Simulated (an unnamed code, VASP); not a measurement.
# One calculation of Ba, two programs

INCAR

```
PREC = Accurate ; ENCUT = 520
EDIFF = 1E-6 ; ISMEAR = 0
SIGMA = 0.15 ; LREAL = False
LASPH = True ; NELM = 80
ALGO = Normal ; ISIF = 2
LWAVE = False ; LCHARG = True
GGA = CA ; LELF = True
LVHAR = True ; NBANDS = 11
```

The input KPOINTS:

```
Automatic mesh
0
Gamma
  16 16 16
```

Contents of POSCAR:

```
Ba
1.0
   -2.5000000000      2.5000000000      2.5000000000
    2.5000000000     -2.5000000000      2.5000000000
    2.5000000000      2.5000000000     -2.5000000000
Ba
1
Direct
    0.0000000000      0.0000000000      0.0000000000
```

Input for the unnamed code:

```yaml
crystal:
  lattice:
    - [-2.5, 2.5, 2.5]
    - [2.5, -2.5, 2.5]
    - [2.5, 2.5, -2.5]
  atoms:
    - { symbol: Ba, position: [0.0, 0.0, 0.0] }
basis:
  ecutwfc: 420
kpoints:
  mp_grid: { grid: [16, 16, 16] }
hamiltonian:
  xc: lda
scf:
  occupations: { method: gaussian, width: 0.15 }
output:
  forces: true
  stress: true
  eigenvalues: true
```

Alike in both runs: task single point; functional LDA; k mesh 16 × 16 × 16; occupations gaussian, width 0.15 eV; no spin polarisation.

```csv
,VASP,unnamed code
version,VASP 6.6.1,unnamed code
potentials or method,"VASP PAW LDA potentials, release 64 (Ba_sv)","scalar-relativistic, plane waves, PAW"
plane-wave cutoff (eV),520,420
valence electrons in the cell,10,10
```

|  | VASP | unnamed code | unnamed code less VASP |
| --- | --- | --- | --- |
| gap on the k mesh at the Fermi level (eV) | none | none | - |
| pressure (GPa) | -1.2 | -1.2 | -0.04 |

LDA's correlation is that of Perdew and Zunger in VASP and of Perdew and Wang (1992) in the unnamed code. A gap of «none» marks a metal or a gap that the smearing closes.

Spin-orbit coupling is off throughout.
